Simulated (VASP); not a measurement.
SiO2:

```
CELL_PARAMETERS angstrom
5.06052 0.00000 0.00000
-2.53026 4.38254 0.00000
0.00000 0.00000 5.54135
ATOMIC_POSITIONS crystal
Si 0.50239 0.00483 0.99511
Si 0.50679 0.49887 0.66346
Si 0.00339 0.50279 0.33151
O 0.20560 0.79336 0.16329
O 0.20250 0.41365 0.50080
O 0.42122 0.21257 0.83900
O 0.79229 0.20802 0.17130
O 0.78135 0.57493 0.49776
O 0.58335 0.79232 0.84062
```

This cell differs from its parent crystal: atoms moved at random.

- Program: VASP 6.6.1
- Task: relaxation of the atoms
- Functional: PBE
- Potentials or basis: VASP PAW PBE potentials, release 64 (Si, O)
- Cutoff: 640 eV
- k mesh: 5 × 5 × 4
- Occupations: gaussian, width 0.03 eV
- Spin: no spin polarisation

At the start: pressure 5.3 GPa; volume 13.66 Å³/atom.

Problem. How do energy, volume and symmetry change on relaxing?

Solution. Over 26 steps the energy falls by 23.7 meV/atom; space group P1 (No. 1, to 0.1 Å) before, P6_422 (No. 181, to 0.1 Å).

The path:
| step | energy change (eV) | largest force (eV/Å) | pressure (GPa) |
| --- | --- | --- | --- |
| 1 | 0.0000 | 3.2535 | 5.34 |
| 2 | 1.4236 | 8.5193 | 9.85 |
| 3 | -0.1769 | 0.5907 | 4.59 |
| 4 | -0.1770 | 0.5558 | 4.59 |
| 5 | -0.1844 | 1.0780 | 4.09 |
| 6 | -0.1919 | 0.4408 | 4.27 |
| 7 | -0.2071 | 0.3319 | 3.65 |
| 8 | -0.2071 | 0.3400 | 3.63 |
| 9 | -0.2060 | 0.4548 | 3.13 |
| 10 | -0.2117 | 0.1151 | 3.39 |
| 11 | -0.2119 | 0.1611 | 3.38 |
| 12 | -0.2120 | 0.0758 | 3.38 |
| 13 | -0.2123 | 0.0405 | 3.39 |
| 14 | -0.2124 | 0.0611 | 3.39 |
| 15 | -0.2126 | 0.0427 | 3.40 |
| 16 | -0.2127 | 0.0549 | 3.41 |
| 17 | -0.2127 | 0.0674 | 3.42 |
| 18 | -0.2129 | 0.0353 | 3.42 |
| 19 | -0.2129 | 0.0224 | 3.42 |
| 20 | -0.2129 | 0.0172 | 3.42 |
| 21 | -0.2129 | 0.0247 | 3.42 |
| 22 | -0.2129 | 0.0190 | 3.42 |
| 23 | -0.2129 | 0.0158 | 3.42 |
| 24 | -0.2129 | 0.0056 | 3.42 |
| 25 | -0.2130 | 0.0052 | 3.42 |
| 26 | -0.2130 | 0.0033 | 3.42 |

Final structure:
```
CELL_PARAMETERS angstrom
5.06052 0.00000 0.00000
-2.53026 4.38254 0.00000
0.00000 0.00000 5.54135
ATOMIC_POSITIONS crystal
Si 0.50060 0.00004 0.00032
Si 0.49983 0.50056 0.66698
Si 0.99931 0.49986 0.33366
O 0.20604 0.79263 0.16604
O 0.20408 0.41273 0.50262
O 0.41390 0.20731 0.83397
O 0.79381 0.20486 0.16794
O 0.79183 0.58823 0.49802
O 0.58948 0.79512 0.83329
```

Caveat: the cell differs from its parent crystal (atoms moved at random).

Time and hardware: the PBE relaxation behind this (9 atoms in its input) took 6.8 min on 8 MPI ranks of Intel Xeon Platinum 8488C (Sapphire Rapids). The command was `mpirun -np 8 vasp_std > vasp.out`. The host was shared with other jobs.
